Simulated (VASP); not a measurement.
A run of VASP 6.6.1:

The input INCAR:

```
SYSTEM = B3As5
PREC = Accurate
ENCUT = 500
EDIFF = 1E-6
ISMEAR = 0
SIGMA = 0.2
LREAL = .FALSE.
LASPH = .TRUE.
NELM = 120
ALGO = Normal
ISIF = 2
LWAVE = .FALSE.
LCHARG = .FALSE.
GGA = PE
NBANDS = 27
GGA_COMPAT = .FALSE.
```

The input KPOINTS:

```
regular mesh
0
G
  4 4 3
  0 0 0
```

POSCAR

```
B3As5
1.0
    3.3440075942     -2.7782521538      0.6412386057
    3.3440075942      2.7782521538      0.6412386057
   -0.5566777133      0.0000000000      7.4104024800
B As
3 5
Direct
    0.0000000000      0.5000000000      0.0000000000
    0.5000000000      0.0000000000      0.0000000000
    0.0000000000      0.0000000000      0.5000000000
    0.0000000000      0.0000000000      0.0000000000
    0.0000000000      0.5000000000      0.5000000000
    0.5000000000      0.0000000000      0.5000000000
    0.6100997855      0.6100997855      0.1793133053
    0.3899002145      0.3899002145      0.8206866947
```

Potentials or basis: VASP PAW PBE potentials, release 64 (B, As).

The run is started by

```console
$ cat potpaw_PBE.64/B/POTCAR potpaw_PBE.64/As/POTCAR > POTCAR
$ mpirun -np 1 vasp_std > vasp.out
```

Hardware: 1 thread of Intel Xeon 8259CL (shared host).

**Question.** Estimate the wall time of this run.

**Answer.** Run time: 93 s on 1 thread of Intel Xeon 8259CL, on a shared host, peak memory 0.24 GiB. Counts: scf iterations 14, k points 17.
